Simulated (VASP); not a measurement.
# Cu5SnO2 (P4/mmm) in VASP: single point with PBE

Aim: the single point of Cu5SnO2 with PBE.

Everything below comes from runs of VASP 6.6.1. Logs are shortened: lines on timing, memory, paths and dates and some standing lists are left out, and cuts for length are marked.

## (1) The cell of the first run

It takes space group P4/mmm (No. 123, tetragonal). Conventional cell: a = 4.316 Å, b = 4.316 Å, c = 6.367 Å, α = 90.00°, β = 90.00°, γ = 90.00°. Within 2.6 Å of Cu (site symmetry 2mm) lie 1 O at 2.00 Å and 3 Cu at 2.37 to 2.46 Å. Cu (site symmetry 4/mmm) has 8 Cu at 2.46 Å within 3.2 Å. Sn (site symmetry 4/mmm) has 4 O at 2.16 Å and 8 Cu at 2.94 Å within 3.0 Å. Within 2.6 Å of O (site symmetry mmm) lie 2 Cu at 2.00 Å and 2 Sn at 2.16 Å.

## (2) Single point, PBE

The input, INCAR:

```
  PREC = Accurate
  ENCUT = 520
  EDIFF = 1E-6
  ISMEAR = 0
  SIGMA = 0.1
  LREAL = F
  LASPH = T
  NELM = 80
  ALGO = Normal
  ISIF = 2
  LWAVE = F
  LCHARG = T
  GGA = PE
  LELF = T
  LVHAR = T
  NBANDS = 50
```

The input, KPOINTS:

```
regular mesh
0
Gamma
  8 8 6
```

The input, POSCAR:

```
Cu5SnO2
1.0
    4.3157132474      0.0000000000      0.0000000000
    0.0000000000      4.3157132474      0.0000000000
    0.0000000000      0.0000000000      6.3667680463
Cu Sn O
5 1 2
Direct
    0.5000000000      0.0000000000      0.3140017175
    0.5000000000      0.0000000000      0.6859982825
    0.0000000000      0.5000000000      0.3140017175
    0.0000000000      0.5000000000      0.6859982825
    0.5000000000      0.5000000000      0.5000000000
    0.0000000000      0.0000000000      0.0000000000
    0.5000000000      0.0000000000      0.0000000000
    0.0000000000      0.5000000000      0.0000000000
```

Potentials or basis: VASP PAW PBE potentials, release 64 (Cu, Sn_d, O).

Started as:

```sh
cat potpaw_PBE.64/Cu/POTCAR potpaw_PBE.64/Sn_d/POTCAR potpaw_PBE.64/O/POTCAR > POTCAR
mpirun -np 1 vasp_std > vasp.out
```

OUTCAR:

```text
PREC = Accurate
   ENCUT = 520
   EDIFF = 1E-6
   ISMEAR = 0
   LREAL = F
   LASPH = T
   NELM = 80
   ISIF = 2
   GGA = PE

 ion  position               nearest neighbor table
   1  0.500  0.000  0.314-   7 2.00   2 2.37   5 2.46   5 2.46   6 2.94   6 2.94
   2  0.500  0.000  0.686-   7 2.00   1 2.37   5 2.46   5 2.46   6 2.94   6 2.94
   3  0.000  0.500  0.314-   8 2.00   4 2.37   5 2.46   5 2.46   6 2.94   6 2.94
   4  0.000  0.500  0.686-   8 2.00   3 2.37   5 2.46   5 2.46   6 2.94   6 2.94
   5  0.500  0.500  0.500-   1 2.46   2 2.46   3 2.46   4 2.46   1 2.46   2 2.46   3 2.46   4 2.46

   6  0.000  0.000  0.000-   7 2.16   8 2.16   8 2.16   7 2.16   1 2.94   2 2.94   3 2.94   4 2.94
                             3 2.94   1 2.94   2 2.94   4 2.94
   7  0.500  0.000  0.000-   1 2.00   2 2.00   6 2.16   6 2.16
   8  0.000  0.500  0.000-   3 2.00   4 2.00   6 2.16   6 2.16

  LATTYP: Found a simple tetragonal cell.
 ALAT       =     4.3157132474
 C/A-ratio  =     1.4752527986

  Lattice vectors:

 A1 = (   4.3157132474,   0.0000000000,   0.0000000000)
 A2 = (   0.0000000000,   4.3157132474,   0.0000000000)
 A3 = (   0.0000000000,   0.0000000000,   6.3667680463)

Analysis of symmetry for initial positions (statically):
=====================================================================
 Subroutine PRICEL returns:
 Original cell was already a primitive cell.

 Routine SETGRP: Setting up the symmetry group for a
 simple tetragonal supercell.

 Subroutine GETGRP returns: Found 16 space group operations
 (whereof 16 operations were pure point group operations)
 out of a pool of 16 trial point group operations.

The static configuration has the point symmetry D_4h.

Analysis of symmetry for dynamics (positions and initial velocities):
=====================================================================
 Subroutine PRICEL returns:
 Original cell was already a primitive cell.

 Routine SETGRP: Setting up the symmetry group for a
 simple tetragonal supercell.

 Subroutine GETGRP returns: Found 16 space group operations
 (whereof 16 operations were pure point group operations)
 out of a pool of 16 trial point group operations.

The dynamic configuration has the point symmetry D_4h.

 Subroutine INISYM returns: Found 16 space group operations
 (whereof 16 operations are pure point group operations),
 and found     1 'primitive' translations

[... 112 lines left out ...]
   ISIF   =      2    stress and relaxation
   ISYM   =      2    0-nonsym 1-usesym 2-fastsym
   POTIM  = 0.5000    time-step for ionic-motion
   TEBEG  =    0.0;   TEEND  =   0.0 temperature during run
   PSTRESS=    0.0 pullay stress
   NELECT =      81.0000    total number of electrons
   NUPDOWN=      -1.0000    fix difference up-down
   EMIN   =  10.00;   EMAX   =-10.00  energy-range for DOS
   EFERMI =   0.00;   METHOD = LEGACY
   ISMEAR =     0;   SIGMA  =   0.10  broadening in eV -4-tet -1-fermi 0-gaus
   EFERMI_NEDOS =   21; number of points for ismear=-14 and -15
   IALGO  =     38    algorithm
   IMIX   =      4    mixing-type and parameters
     AMIX     =   0.40;   BMIX     =  1.00
     AMIX_MAG =   1.60;   BMIX_MAG =  1.00
  volume/ion in A,a.u.               =      14.82       100.03
  Fermi-wavevector in a.u.,A,eV,Ry     =   1.441767  2.724545 28.282326  2.078692
  Thomas-Fermi vector in A             =   2.560362
   LORBIT       =      0    0 simple, 1 ext, 2 COOP (PROOUT), +10 PAW based schemes
   GGA     = PE    functional components
   LHFCALC =     F    Hartree Fock is set to
   AEXX    =    0.0000 exact exchange contribution
   IVDW    =     0    specifies the selected vdW correction
   LEPSILON=     F    determine dielectric tensor
   LRPA    =     F    only Hartree local field effects (RPA)
 non-spin polarized calculation
 Gauss-broadening in eV      SIGMA  =   0.10
  energy-cutoff  :      520.00
  volume of cell :      118.58
 maximum number of plane-waves:      3240
   NGX = 17   NGY = 17   NGZ = 23

 number of electron      81.0000012 magnetization

 Free energy of the ion-electron system (eV)
  ---------------------------------------------------
  ext. energy  EPLUGINS =         0.00000000
  ---------------------------------------------------
  free energy    TOTEN  =       -33.19267575 eV

  energy without entropy =      -33.17906464  energy(sigma->0) =      -33.18587019

 E-fermi :   5.3158     XC(G=0): -10.8579

 val. band max:        5.2984918271   @ k =   0.3750   0.2500   0.3333
 cond. band min:       5.3253333863   @ k =   0.5000   0.3750   0.0000
 fundamental gap:      0.0268415592
 Fermi energy:         5.3157570662

 k-point     1 :       0.0000    0.0000    0.0000
  band No.  band energies     occupation
      1     -16.9180      2.00000
      2     -16.6533      2.00000
      3     -16.3948      2.00000
      4     -16.3948      2.00000
      5     -16.2752      2.00000
      6     -13.7609      2.00000
[... 1261 lines left out ...]
     49      12.4135      0.00000
     50      12.6376      0.00000

 [... further k-points ...]

------------------------ aborting loop because EDIFF is reached ----------------------------------------

  FORCE on cell =-STRESS in cart. coord.  units (eV):
  Direction    XX          YY          ZZ          XY          YZ          ZX
  --------------------------------------------------------------------------------------
  -------------------------------------------------------------------------------------
  Total        0.1727658      0.1727658      0.4102872      0.0000000      0.0000000      0.0000000
  in kB        2.3342334      2.3342334      5.5433762      0.0000000      0.0000000      0.0000000
  external PRESSURE =       3.4039477 kB  Pullay stress =       0.0000000 kB

 VOLUME and BASIS-vectors are now :
 -----------------------------------------------------------------------------
  energy-cutoff  :      520.00
  volume of cell :      118.58
      direct lattice vectors                 reciprocal lattice vectors
     4.315713247  0.000000000  0.000000000     0.231711410  0.000000000  0.000000000
     0.000000000  4.315713247  0.000000000     0.000000000  0.231711410  0.000000000
     0.000000000  0.000000000  6.366768046     0.000000000  0.000000000  0.157065562

 POSITION                                       TOTAL-FORCE (eV/Angst)
 -----------------------------------------------------------------------------------
      2.15786      0.00000      1.99918        -0.000000      0.000000      0.016894
      2.15786      0.00000      4.36759         0.000000     -0.000000     -0.016894
      0.00000      2.15786      1.99918         0.000000      0.000000      0.016894
      0.00000      2.15786      4.36759        -0.000000      0.000000     -0.016894
      2.15786      2.15786      3.18338        -0.000000     -0.000000      0.000000
      0.00000      0.00000      0.00000        -0.000000     -0.000000      0.000000
      2.15786      0.00000      0.00000        -0.000000     -0.000000      0.000000
      0.00000      2.15786      0.00000        -0.000000     -0.000000      0.000000
 -----------------------------------------------------------------------------------
    total drift:                                0.000000      0.000000     -0.000000

  FREE ENERGIE OF THE ION-ELECTRON SYSTEM (eV)
  ---------------------------------------------------
  free  energy   TOTEN  =       -33.1926757471 eV

  energy  without entropy=      -33.1790646357  energy(sigma->0) =      -33.18587019
```

stdout:

```text
POSCAR found type information on POSCAR CuSnO
 POSCAR found :  3 types and       8 ions
 scaLAPACK will be used
 LDA part: xc-table for (Slater+PW92), standard interpolation
 POSCAR, INCAR and KPOINTS ok, starting setup
 FFT: planning ... GRIDC
 FFT: planning ... GRID_SOFT
 FFT: planning ... GRID
 WAVECAR not read
 entering main loop
```

Wall time 11 min (1 thread of AMD EPYC 7R13, shared host); peak memory 0.41 GiB.

What came out:

| Item | Value |
| --- | --- |
| Free energy | -33.1927 eV |
| Pressure | 0.3 GPa |
| Largest force | 0.017 eV/Å |
| Band gap on the k mesh | zero (an odd number of electrons rules out a gap without spin polarisation) |

Forces on the atoms (eV/Å):
```
Cu   0.000  0.000  0.017
Cu   0.000  0.000 -0.017
Cu   0.000  0.000  0.017
Cu   0.000  0.000 -0.017
Cu   0.000  0.000  0.000
Sn   0.000  0.000  0.000
O    0.000  0.000  0.000
O    0.000  0.000  0.000
```

Caveat: spin-orbit coupling is left out, which moves the levels of the heavy elements.

The gap in the log of VASP goes by the Fermi energy; the results here count the filled bands.